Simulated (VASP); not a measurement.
Here is a VASP 6.6.1 calculation.

The input INCAR:

```
  ALGO = Normal
  EDIFF = 1E-6
  ENCUT = 600
  GGA = PE
  GGA_COMPAT = F
  ISIF = 2
  ISMEAR = 0
  LASPH = T
  LCHARG = F
  LREAL = F
  LWAVE = F
  NBANDS = 31
  NELM = 120
  PREC = Accurate
  SIGMA = 0.15
```

The input KPOINTS:

```
k-points
0
Gamma
  4 4 1
```

Contents of POSCAR:

```
Be3CdS4
1.0
    3.5950140567      0.0000000000      0.0000000000
   -1.7975070284      3.1133735001      0.0000000000
    0.0000000000      0.0000000000     12.1533547047
Be Cd S
3 1 4
Direct
    0.6666666667      0.3333333333      0.7369658128
    0.3333333333      0.6666666667      0.5092605120
    0.6666666667      0.3333333333      0.2798572174
    0.3333333333      0.6666666667      0.0173023142
    0.6666666667      0.3333333333      0.9077105284
    0.3333333333      0.6666666667      0.6819102389
    0.6666666667      0.3333333333      0.4527429156
    0.3333333333      0.6666666667      0.2242504608
```

Potentials or basis: VASP PAW PBE potentials, release 64 (Be, Cd, S).

The run is started by

```console
$ cat potpaw_PBE.64/Be/POTCAR potpaw_PBE.64/Cd/POTCAR potpaw_PBE.64/S/POTCAR > POTCAR
$ mpirun -np 1 vasp_std > vasp.out
```

Task: Predict the band gap on the k mesh.

Result: 1.94 eV.

Task: What does it give for the largest force?

Result: 0.058 eV/Å.

Forces in eV/Å, atoms in the order of the input:
```
Be   0.000  0.000 -0.033
Be   0.000  0.000  0.009
Be   0.000  0.000 -0.027
Cd   0.000  0.000  0.058
S    0.000  0.000 -0.023
S    0.000  0.000 -0.007
S    0.000  0.000  0.009
S    0.000  0.000  0.015
```

Caveat: the k points lie up to 0.52 Å⁻¹ apart.

The PBE single point behind this (8 atoms in its input) needed 30 s of wall time on one MPI rank of Intel Xeon 8481C. The host was shared with other jobs.
